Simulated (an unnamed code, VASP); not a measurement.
**ZnF2 in VASP and in the unnamed code**

The input INCAR:

```
SYSTEM = ZnF2
PREC = Accurate
ENCUT = 600
EDIFF = 1E-6
ISMEAR = 0
SIGMA = 0.01
LREAL = .False.
LASPH = .True.
NELM = 120
ALGO = Normal
ISIF = 2
LWAVE = .False.
LCHARG = .False.
GGA = CA
NBANDS = 20
GGA_COMPAT = .False.
```

KPOINTS

```
regular mesh
0
Gamma
  4 4 4
  0 0 0
```

The input POSCAR:

```
ZnF2
1.0
    0.0000000000      2.4926535285      2.4926535285
    2.4926535285      0.0000000000      2.4926535285
    2.4926535285      2.4926535285      0.0000000000
Zn F
1 2
Direct
    0.0000000000      0.0000000000      0.0000000000
    0.2500000000      0.2500000000      0.2500000000
    0.7500000000      0.7500000000      0.7500000000
```

Input for the unnamed code:

```yaml
crystal:
  lattice:
    - [0.0, 2.4926535285, 2.4926535285]
    - [2.4926535285, 0.0, 2.4926535285]
    - [2.4926535285, 2.4926535285, 0.0]
  atoms:
    - { symbol: Zn, position: [0.0, 0.0, 0.0] }
    - { symbol: F, position: [0.25, 0.25, 0.25] }
    - { symbol: F, position: [0.75, 0.75, 0.75] }
kpoints:
  mp_grid: { grid: [4, 4, 4] }
hamiltonian:
  xc: lda
scf:
  occupations: { method: fixed }
output:
  optics:
    e_range: [0, 15]
    de: 0.05
    sigma: 0.15
    scissors: 1.5
    scheme: gaussian
    bands: scf
```

Alike in both runs: task single point; functional LDA; k mesh 4 × 4 × 4; no spin polarisation.

|  | VASP | unnamed code |
| --- | --- | --- |
| version | VASP 6.6.1 | unnamed code |
| potentials or method | VASP PAW LDA potentials, release 64 (Zn, F) | plane waves, PAW |
| plane-wave cutoff (eV) | 600 | 420 |
| occupations | gaussian, width 0.01 eV | fixed |
| valence electrons in the cell | 26 | 26 |

```csv
,VASP,unnamed code,unnamed code less VASP
gap on the k mesh at the Fermi level (eV),3.29,3.32,+0.026
```

LDA's correlation is that of Perdew and Zunger in VASP and of Perdew and Wang (1992) in the unnamed code.

The k mesh is coarse, so the values compare programs but aren't converged.

Cost of the runs:

- unnamed code: 1.1 s of wall time on 4 threads of an Arm Neoverse V2, started by `dft run input.yaml --threads 4 --pin off --max-ram 3686MiB --backend cpu --events-out ev --progress --plain --runs-dir out`.

Each time is that of a single run on a host shared with other jobs, which can slow it. A time includes anything else that the run computed. The unnamed code was a development build. These times show the scale of the cost.
